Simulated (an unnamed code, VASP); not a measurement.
**One calculation of Ni, two programs**

The input INCAR:

```
ALGO = Normal
EDIFF = 1E-6
ENCUT = 690
GGA = PE
GGA_COMPAT = F
ISIF = 2
ISMEAR = -1
ISPIN = 2
LASPH = T
LCHARG = T
LELF = T
LMAXMIX = 4
LORBIT = 11
LREAL = F
LVHAR = T
LWAVE = F
MAGMOM = 1.5
NBANDS = 19
NELM = 200
PREC = Accurate
SIGMA = 0.05
```

KPOINTS

```
k-points
0
Gamma
  16 16 16
```

Contents of POSCAR:

```
Ni
1.0
   -1.3376882352      1.3376882352      1.4805755529
    1.3376882352     -1.3376882352      1.4805755529
    1.3376882352      1.3376882352     -1.4805755529
Ni
1
Direct
    0.0000000000      0.0000000000      0.0000000000
```

Input for the unnamed code:

```yaml
crystal:
  lattice:
    - [-1.3376882352, 1.3376882352, 1.4805755529]
    - [1.3376882352, -1.3376882352, 1.4805755529]
    - [1.3376882352, 1.3376882352, -1.4805755529]
  atoms:
    - { symbol: Ni, position: [0.0, 0.0, 0.0], spin: 1.5 }
magnetization:
  spin_polarized: true
kpoints:
  mp_grid: { grid: [16, 16, 16] }
scf:
  occupations: { method: fermi_dirac, width: 0.05 }
  lower_state_search: "off"
hamiltonian:
  xc: pbe
  pseudopotentials: { kind: paw }
output:
  forces: true
  stress: true
  eigenvalues: true
  write_density: true
  write_potential: true
  elf: true
  volumetric_format: npy
```

Change from the starting cell: stretched by +7 % along [0.0, 0.0, 1.0] at fixed volume; collinear moments without spin-orbit coupling, PAW files.

Alike in both runs: task single point; functional PBE; k mesh 16 × 16 × 16; occupations fermi-dirac, width 0.05 eV; collinear spin.

|  | VASP | unnamed code |
| --- | --- | --- |
| version | VASP 6.6.1 | unnamed code |
| potentials or method | VASP PAW PBE potentials, release 64 (Ni_sv_GW) | PAW with the unnamed code's default frozen-core files, scalar-relativistic |
| plane-wave cutoff (eV) | 690 | 420 |
| valence electrons in the cell | 18 | 18 |

```csv
,VASP,unnamed code,unnamed code less VASP
pressure (GPa),6.3,7.5,+1.13
"traceless stress, the component that is largest in VASP (GPa)",5.24,5.24,+0.004
net moment per atom (μB),0.58,0.58,+0.001
size of the moment on the site where the two differ most (μB),0.61,0.61,+0.001
```

Site moments also hang on the region over which each program counts them. With one functional, cell and mesh, what is left measures potentials, basis and numerics.

Run times:

- unnamed code: 10 s of wall time on 2 threads of an AMD EPYC 7R43 (Zen 3), started by `dft run input.yaml --threads 2 --pin off --max-ram 4096MiB --backend cpu --events-out ev --progress --plain --runs-dir out`.

Each run was timed once on a shared host, so it is rough. A time includes anything else that the run computed. The unnamed code was a development build. These times show the scale of the cost.
